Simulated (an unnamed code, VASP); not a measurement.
## MgSe: VASP beside the unnamed code

```
CELL_PARAMETERS angstrom
0.00000 2.86178 2.65736
2.86178 0.00000 2.65736
2.86178 2.86178 0.00000
ATOMIC_POSITIONS crystal
Mg 0.00000 0.00000 0.00000
Se 0.50000 0.50000 0.50000
```

Change from the starting cell: strain +0.050 along x and y, -0.025 along z, atoms carried along.

Alike in both runs: task single point; functional PBEsol; k mesh 8 × 8 × 8; occupations gaussian, width 0.05 eV; no spin polarisation.

|  | VASP | unnamed code |
| --- | --- | --- |
| version | VASP 6.6.1 | unnamed code |
| potentials or method | VASP PAW PBE potentials, release 64 (Mg, Se), cutoff 600 eV | scalar-relativistic, plane waves, PAW |
| valence electrons in the cell | 8 | 26 |

VASP gave:

```
gap on the k mesh at the Fermi level (eV)                     : 1.39
least direct gap on the mesh (eV)                             : 1.94
pressure (GPa)                                                : -3.5
traceless stress, the component that is largest in VASP (GPa) : 3.47
```

**Question.** Estimate the unnamed code's values.

**Answer.** gap on the k mesh at the Fermi level (eV): 1.41; least direct gap on the mesh (eV): 1.94; pressure (GPa): -3.4; traceless stress, the component that is largest in VASP (GPa): 3.47.

VASP's potentials were made for PBE, not for PBEsol. The functional is the same, so the differences come from potentials, cutoffs and numerics. VASP's potentials hold 8 valence electrons a cell and the unnamed code's 26, so a difference there can come from the potentials and not from the codes.

Time and hardware:

- unnamed code: 1.8 s of wall time on 1 thread (processor not recorded), started by `dft run input.yaml --threads 1 --pin off --max-ram 1228MiB --backend cpu --events-out ev --progress --plain --runs-dir out`.

Each run was timed once on a host shared with other jobs, which can slow it. A run may also have computed things that aren't shown. The unnamed code was a development build. These times show the scale of the cost.
